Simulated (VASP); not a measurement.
# NaAl (Pmmn) in VASP: single point with PBE

Aim: the single point of NaAl with PBE.

Everything below comes from runs of VASP 6.6.1. Logs are shortened: lines on timing, memory, paths and dates and some standing lists are left out, and cuts for length are marked.

### Step 1. The cell of the first run

It takes space group Pmmn (No. 59, orthorhombic). The conventional cell has a = 3.031 Å, b = 4.069 Å, c = 8.147 Å, α = 90.00°, β = 90.00°, γ = 90.00°. Na (site symmetry mm2) has 8 Na at 3.03 to 4.07 Å and 5 Al at 3.25 to 3.30 Å within 4.1 Å. Within 3.7 Å of Al (site symmetry mm2) lie 6 Al at 2.78 to 3.03 Å and 5 Na at 3.25 to 3.30 Å.

### Step 2. Single point, PBE

File INCAR:

```
ALGO     = Fast           # electronic algorithm
EDIFF    = 1E-7           # SCF threshold, eV
ENCUT    = 520            # plane-wave cutoff, eV
GGA      = PE             # functional
ISIF     = 2              # what is computed and relaxed
ISMEAR   = 0              # smearing method
LASPH    = True           # aspherical terms in the spheres
LCHARG   = True           # write CHGCAR
LELF     = True           # ELF
LREAL    = False          # projectors in reciprocal space
LVHAR    = True         
LWAVE    = False          # write WAVECAR
NBANDS   = 18             # bands
NELM     = 60             # most SCF steps
PREC     = Accurate       # precision mode
SIGMA    = 0.1            # smearing width, eV
```

File KPOINTS:

```
k-points
0
Gamma
  16 12 6
```

File POSCAR:

```
NaAl
1.0
    3.0312636442      0.0000000000      0.0000000000
    0.0000000000      4.0689204276      0.0000000000
    0.0000000000      0.0000000000      8.1469377167
Na Al
2 2
Direct
    0.0000000000      0.0000000000      0.6709360772
    0.5000000000      0.5000000000      0.3290639228
    0.5000000000      0.5000000000      0.9300900937
    0.0000000000      0.0000000000      0.0699099063
```

Potentials or basis: VASP PAW PBE potentials, release 64 (Na_pv, Al).

The run is started by

```
> cat potpaw_PBE.64/Na_pv/POTCAR potpaw_PBE.64/Al/POTCAR > POTCAR
> mpirun -np 1 vasp_std > vasp.out
```

OUTCAR:

```text
EDIFF = 1E-7
   ENCUT = 520
   GGA = PE
   ISIF = 2
   ISMEAR = 0
   LASPH = True
   LREAL = False
   NELM = 60
   PREC = Accurate

 ion  position               nearest neighbor table
   1  0.000  0.000  0.671-
   2  0.500  0.500  0.329-
   3  0.500  0.500  0.930-   4 2.78   4 2.78   4 2.78   4 2.78
   4  0.000  0.000  0.070-   3 2.78   3 2.78   3 2.78   3 2.78

  LATTYP: Found a simple orthorhombic cell.
 ALAT       =     3.0312636442
 B/A-ratio  =     1.3423182228
 C/A-ratio  =     2.6876374585

  Lattice vectors:

 A1 = (   3.0312636442,   0.0000000000,   0.0000000000)
 A2 = (   0.0000000000,   4.0689204276,   0.0000000000)
 A3 = (   0.0000000000,   0.0000000000,   8.1469377167)

Analysis of symmetry for initial positions (statically):
=====================================================================
 Subroutine PRICEL returns:
 Original cell was already a primitive cell.

 Routine SETGRP: Setting up the symmetry group for a
 simple orthorhombic supercell.

 Subroutine GETGRP returns: Found  8 space group operations
 (whereof  4 operations were pure point group operations)
 out of a pool of  8 trial point group operations.

The static configuration has the point symmetry C_2v.
 The point group associated with its full space group is D_2h.

Analysis of symmetry for dynamics (positions and initial velocities):
=====================================================================
 Subroutine PRICEL returns:
 Original cell was already a primitive cell.

 Routine SETGRP: Setting up the symmetry group for a
 simple orthorhombic supercell.

 Subroutine GETGRP returns: Found  8 space group operations
 (whereof  4 operations were pure point group operations)
 out of a pool of  8 trial point group operations.

The dynamic configuration has the point symmetry C_2v.
 The point group associated with its full space group is D_2h.

 Subroutine INISYM returns: Found  8 space group operations
 (whereof  4 operations are pure point group operations),
 and found     1 'primitive' translations

----------------------------------------------------------------------------------------

                                     Primitive cell

  volume of cell :     100.4841

  direct lattice vectors                    reciprocal lattice vectors
     3.031263644  0.000000000  0.000000000     0.329895422  0.000000000  0.000000000
     0.000000000  4.068920428  0.000000000     0.000000000  0.245765435  0.000000000
     0.000000000  0.000000000  8.146937717     0.000000000  0.000000000  0.122745507

  length of vectors
     3.031263644  4.068920428  8.146937717     0.329895422  0.245765435  0.122745507

  position of ions in fractional coordinates (direct lattice)
     0.000000000  0.000000000  0.670936077
     0.500000000  0.500000000  0.329063923
     0.500000000  0.500000000  0.930090094
     0.000000000  0.000000000  0.069909906

  ion indices of the primitive-cell ions
   primitive index   ion index
                 1           1
                 2           2
                 3           3
                 4           4

----------------------------------------------------------------------------------------

 KPOINTS: k-points

Automatic generation of k-mesh.
 Grid dimensions read from file:
 generate k-points for:   16   12    6

 Generating k-lattice:

  Cartesian coordinates                     Fractional coordinates (reciprocal lattice)
     0.020618464  0.000000000  0.000000000     0.062500000  0.000000000  0.000000000
     0.000000000  0.020480453  0.000000000     0.000000000  0.083333333  0.000000000
     0.000000000  0.000000000  0.020457584     0.000000000  0.000000000  0.166666667

  Length of vectors
     0.020618464  0.020480453  0.020457584

  Shift w.r.t. Gamma in fractional coordinates (k-lattice)
     0.000000000  0.000000000  0.000000000

 Subroutine IBZKPT returns following result:
 ===========================================

 Found    252 irreducible k-points:

 Following reciprocal coordinates:
            Coordinates               Weight
  0.000000  0.000000  0.000000      1.000000
  0.062500  0.000000  0.000000      2.000000
  0.125000  0.000000  0.000000      2.000000
  0.187500  0.000000  0.000000      2.000000
  0.250000  0.000000  0.000000      2.000000
  0.312500  0.000000  0.000000      2.000000
[... 16 lines left out ...]
  0.250000  0.166667  0.000000      4.000000
  0.312500  0.166667  0.000000      4.000000
 [... further k-points ...]
   k-points           NKPTS =    252   k-points in BZ     NKDIM =    252   number of bands    NBANDS=     18
   number of dos      NEDOS =    301   number of ions     NIONS =      4
   total plane-waves  NPLWV =  46080
   dimension x,y,z NGX =    24 NGY =   30 NGZ =   64
   dimension x,y,z NGXF=    48 NGYF=   60 NGZF=  128
   ions per type =               2   2
   NGX,Y,Z   is equivalent  to a cutoff of  13.16, 12.26, 13.06 a.u.
   NGXF,Y,Z  is equivalent  to a cutoff of  26.33, 24.51, 26.12 a.u.
 SYSTEM =  unknown system
   PREC   = accura    normal or accurate (medium, high low for compatibility)
   ISTART =      0    job   : 0-new  1-cont  2-samecut
   ICHARG =      2    charge: 1-file 2-atom 10-const
   ISPIN  =      1    spin polarized calculation?
   LNONCOLLINEAR =      F non collinear calculations
   LSORBIT =      F    spin-orbit coupling
   LASPH  =      T    aspherical Exc in radial PAW
   ENCUT  =  520.0 eV  38.22 Ry    6.18 a.u.   5.64  7.57 15.15*2*pi/ulx,y,z
   NELM   =     60;   NELMIN=  2; NELMDL= -5     # of ELM steps
   EDIFF  = 0.1E-06   stopping-criterion for ELM
   LREAL  =      F    real-space projection
   EDIFFG = 0.1E-05   stopping-criterion for IOM
   NSW    =      0    number of steps for IOM
   IBRION =     -1    ionic relax: 0-MD 1-quasi-New 2-CG
   NFREE  =      0    steps in history (QN), initial steepest desc. (CG)
   ISIF   =      2    stress and relaxation
   ISYM   =      2    0-nonsym 1-usesym 2-fastsym
   POTIM  = 0.5000    time-step for ionic-motion
   TEBEG  =    0.0;   TEEND  =   0.0 temperature during run
   PSTRESS=    0.0 pullay stress
   NELECT =      20.0000    total number of electrons
   NUPDOWN=      -1.0000    fix difference up-down
   EMIN   =  10.00;   EMAX   =-10.00  energy-range for DOS
   EFERMI =   0.00;   METHOD = LEGACY
   ISMEAR =     0;   SIGMA  =   0.10  broadening in eV -4-tet -1-fermi 0-gaus
   EFERMI_NEDOS =   21; number of points for ismear=-14 and -15
   IALGO  =     68    algorithm
   IMIX   =      4    mixing-type and parameters
     AMIX     =   0.40;   BMIX     =  1.00
     AMIX_MAG =   1.60;   BMIX_MAG =  1.00
  volume/ion in A,a.u.               =      25.12       169.53
  Fermi-wavevector in a.u.,A,eV,Ry     =   0.955841  1.806278 12.430722  0.913632
  Thomas-Fermi vector in A             =   2.084715
   LORBIT       =      0    0 simple, 1 ext, 2 COOP (PROOUT), +10 PAW based schemes
   GGA     = PE    functional components
   LHFCALC =     F    Hartree Fock is set to
   AEXX    =    0.0000 exact exchange contribution
   IVDW    =     0    specifies the selected vdW correction
   LEPSILON=     F    determine dielectric tensor
   LRPA    =     F    only Hartree local field effects (RPA)
 non-spin polarized calculation
 RMM-DIIS sequential band-by-band and
 Gauss-broadening in eV      SIGMA  =   0.10
  energy-cutoff  :      520.00
  volume of cell :      100.48
 maximum number of plane-waves:      2746
 NGX is ok and might be reduce to    24

 number of electron      19.9999974 magnetization

 Free energy of the ion-electron system (eV)
  ---------------------------------------------------
  ext. energy  EPLUGINS =         0.00000000
  ---------------------------------------------------
  free energy    TOTEN  =        -9.56649749 eV

  energy without entropy =       -9.55940310  energy(sigma->0) =       -9.56295029

 E-fermi :   2.8595     XC(G=0):  -8.0156

 val. band max:        2.8557007322   @ k =   0.4375   0.3333   0.0000
 cond. band min:       2.8598022860   @ k =   0.2500   0.3333   0.3333
 fundamental gap:      0.0041015538
 Fermi energy:         2.8594581178

 k-point     1 :       0.0000    0.0000    0.0000
  band No.  band energies     occupation
      1     -21.8543      2.00000
      2     -21.8362      2.00000
      3     -21.8319      2.00000
      4     -21.8275      2.00000
      5     -21.8245      2.00000
      6     -21.8240      2.00000
[... 10 lines left out ...]
     17       8.8757      0.00000
     18      10.6240      0.00000

 k-point     2 :       0.0625    0.0000    0.0000
  band No.  band energies     occupation
      1     -21.8536      2.00000
      2     -21.8362      2.00000
      3     -21.8322      2.00000
      4     -21.8312      2.00000
      5     -21.8298      2.00000
      6     -21.8235      2.00000
[... 10 lines left out ...]
     17       8.9287      0.00000
     18       9.5351      0.00000

 k-point     3 :       0.1250    0.0000    0.0000
  band No.  band energies     occupation
      1     -21.8518      2.00000
      2     -21.8480      2.00000
      3     -21.8443      2.00000
      4     -21.8340      2.00000
      5     -21.8293      2.00000
      6     -21.8220      2.00000
[... 10 lines left out ...]
     17       9.0873      0.00000
     18       9.6312      0.00000

 k-point     4 :       0.1875    0.0000    0.0000
  band No.  band energies     occupation
      1     -21.8700      2.00000
      2     -21.8679      2.00000
      3     -21.8471      2.00000
      4     -21.8322      2.00000
      5     -21.8264      2.00000
      6     -21.8198      2.00000
[... 375 lines left out ...]
      4     -21.8348      2.00000
      5     -21.8263      2.00000
      6     -21.8219      2.00000
[... 10 lines left out ...]
     17       9.2047      0.00000
     18      10.3693      0.00000

 k-point    23 :       0.2500    0.1667    0.0000
  band No.  band energies     occupation
      1     -21.8956      2.00000
      2     -21.8941      2.00000
      3     -21.8422      2.00000
      4     -21.8320      2.00000
      5     -21.8233      2.00000
      6     -21.8193      2.00000
[... 10 lines left out ...]
     17       8.0537      0.00000
     18       9.0308      0.00000

 k-point    24 :       0.3125    0.1667    0.0000
  band No.  band energies     occupation
      1     -21.9215      2.00000
      2     -21.9203      2.00000
      3     -21.8377      2.00000
      4     -21.8294      2.00000
      5     -21.8202      2.00000
      6     -21.8169      2.00000
[... 10 lines left out ...]
     17       7.8968      0.00000
     18       8.1811      0.00000

 [... further k-points ...]

------------------------ aborting loop because EDIFF is reached ----------------------------------------

  FORCE on cell =-STRESS in cart. coord.  units (eV):
  Direction    XX          YY          ZZ          XY          YZ          ZX
  --------------------------------------------------------------------------------------
  -------------------------------------------------------------------------------------
  Total        0.0175796      0.0187549      0.0413716      0.0000000      0.0000000      0.0000000
  in kB        0.2802991      0.2990387      0.6596534      0.0000000      0.0000000      0.0000000
  external PRESSURE =       0.4129971 kB  Pullay stress =       0.0000000 kB

 VOLUME and BASIS-vectors are now :
 -----------------------------------------------------------------------------
  energy-cutoff  :      520.00
  volume of cell :      100.48
      direct lattice vectors                 reciprocal lattice vectors
     3.031263644  0.000000000  0.000000000     0.329895422  0.000000000  0.000000000
     0.000000000  4.068920428  0.000000000     0.000000000  0.245765435  0.000000000
     0.000000000  0.000000000  8.146937717     0.000000000  0.000000000  0.122745507

 POSITION                                       TOTAL-FORCE (eV/Angst)
 -----------------------------------------------------------------------------------
      0.00000      0.00000      5.46607         0.000000      0.000000     -0.001085
      1.51563      2.03446      2.68086         0.000000      0.000000      0.001085
      1.51563      2.03446      7.57739         0.000000      0.000000      0.001365
      0.00000      0.00000      0.56955         0.000000      0.000000     -0.001365
 -----------------------------------------------------------------------------------
    total drift:                                0.000000     -0.000000      0.000000

  FREE ENERGIE OF THE ION-ELECTRON SYSTEM (eV)
  ---------------------------------------------------
  free  energy   TOTEN  =        -9.5664974884 eV

  energy  without entropy=       -9.5594030958  energy(sigma->0) =       -9.56295029
```

Wall time 2.8 min (1 thread of Intel Xeon 6975P-C (Granite Rapids), shared host); peak memory 0.47 GiB.

Results:

```yaml
Free_energy: -9.5665 eV
Pressure: 0.0 GPa
Band_gap_on_the_k_mesh: zero (bands 10 and 11 overlap by 1.69 eV)
```

Levels at points of the mesh, in eV from the Fermi level:
| k point | band 8 | band 9 | band 10 | band 11 | band 12 | band 13 |
| --- | --- | --- | --- | --- | --- | --- |
| (0.00, 0.00, 0.00) | -4.07 | -2.55 | -0.70 | 1.16 | 2.10 | 3.33 |
| (0.50, 0.00, 0.00) | -4.63 | -0.29 | -0.29 | 1.63 | 1.63 | 2.95 |
| (0.00, 0.50, 0.00) | -6.42 | -1.83 | -1.83 | -0.14 | -0.14 | 4.71 |
| (0.50, 0.50, 0.00) | -2.68 | -2.36 | -2.36 | 1.61 | 1.61 | 2.14 |
| (0.00, 0.00, 0.50) | -4.44 | -0.96 | -0.69 | -0.54 | 1.20 | 4.06 |
| (0.50, 0.00, 0.50) | -4.62 | -0.55 | -0.55 | 2.88 | 2.88 | 2.95 |
| (0.00, 0.50, 0.50) | -6.41 | -2.14 | -2.14 | 1.19 | 1.19 | 2.12 |
| (0.50, 0.50, 0.50) | -2.68 | -2.35 | -2.35 | 1.46 | 1.46 | 1.81 |
